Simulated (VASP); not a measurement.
BaAlGe, 3 atoms in the cell. The typed cell holds 3 atoms: a = 4.357 Å, b = 4.356 Å, c = 5.191 Å, α = 91.15°, β = 89.77°, γ = 120.23°. 

```yaml
Program: VASP 6.6.1
Task: single point
Functional: PBEsol
Potentials_or_basis: VASP PAW PBE potentials, release 64 (Ba_sv, Al, Ge_d)
Cutoff: 520 eV
k_mesh: 4 × 4 × 4
Occupations: gaussian, width 0.1 eV
Spin: no spin polarisation
Dipole_correction: no
Further_INCAR_settings: ALGO = Normal; EDIFF = 1e-06; NBANDS = 20
```

Potentials or basis: VASP PAW PBE potentials, release 64 (Ba_sv, Al, Ge_d).

Launch:

```console
$ cat potpaw_PBE.64/Ba_sv/POTCAR potpaw_PBE.64/Al/POTCAR potpaw_PBE.64/Ge_d/POTCAR > POTCAR
$ mpirun -np 1 vasp_std > vasp.out
```

Hardware: 1 thread of Intel(R) Xeon(R) 6975P-C (Granite Rapids), with other jobs on the host.

Question: How long does it take, and how much memory?

Answer: It took 26 s on 1 thread of Intel(R) Xeon(R) 6975P-C (Granite Rapids), on a shared host, peak memory 0.23 GiB. Counts: scf iterations 12, k points 36.
